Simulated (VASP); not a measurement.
SiNi, 16 atoms in the cell. The typed cell holds 16 atoms: a = 4.468 Å, b = 4.468 Å, c = 9.181 Å, α = 99.33°, β = 80.67°, γ = 90.00°.  This cell differs from its parent crystal: the part above a cut slid along it.

- Program: VASP 6.6.1
- Task: single point
- Functional: PBEsol
- Potentials or basis: VASP PAW PBE potentials, release 64 (Si, Ni)
- Cutoff: 600 eV
- k mesh: 9 × 9 × 5
- Occupations: gaussian, width 0.15 eV
- Spin: no spin polarisation
- Dipole correction: no
- Further INCAR settings: ALGO = Normal; EDIFF = 1e-06; NBANDS = 70

Potentials or basis: VASP PAW PBE potentials, release 64 (Si, Ni).

Command:

```console
$ cat potpaw_PBE.64/Si/POTCAR potpaw_PBE.64/Ni/POTCAR > POTCAR
$ mpirun -np 4 vasp_std > vasp.out
```

Hardware: 4 MPI ranks on Oxide Virtual Turin-like Processor, on a shared host.

Task: How long does it take, and how much memory?

Result: It took 38 min on 4 MPI ranks on Oxide Virtual Turin-like Processor, with other jobs on the host, peak memory 1.9 GiB a rank. Counts: scf iterations 25, k points 203.
